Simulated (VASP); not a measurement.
A run of VASP 6.6.1 is set up as follows.

The input INCAR:

```
PREC = Accurate
ENCUT = 600
EDIFF = 1E-6
ISMEAR = 0
SIGMA = 0.02
LREAL = False
LASPH = True
NELM = 120
ALGO = Normal
ISIF = 2
LWAVE = False
LCHARG = False
GGA = PE
NBANDS = 20
GGA_COMPAT = False
```

KPOINTS

```
Automatic mesh
0
Gamma
  8 8 8
```

The input POSCAR:

```
CdF2
1.0
    0.0000000000      2.7406998560      2.7406998560
    2.7406998560      0.0000000000      2.7406998560
    2.7406998560      2.7406998560      0.0000000000
Cd F
1 2
Direct
    0.0000000000      0.0000000000      0.0000000000
    0.2500000000      0.2500000000      0.2500000000
    0.7500000000      0.7500000000      0.7500000000
```

Potentials or basis: VASP PAW PBE potentials, release 64 (Cd, F).

Run with:

```sh
$ cat potpaw_PBE.64/Cd/POTCAR potpaw_PBE.64/F/POTCAR > POTCAR
$ mpirun -np 1 vasp_std > vasp.out
```

What does it give for the band gap on the k mesh?

2.89 eV (least direct gap 3.45 eV).

Estimate the pressure.

0.4 GPa.

A k mesh can miss the band edges.

Timing: the PBE single point behind this (3 atoms in its input) took 13 s (wall time) on one MPI rank of Intel Xeon 8481C. The host was shared with other jobs.
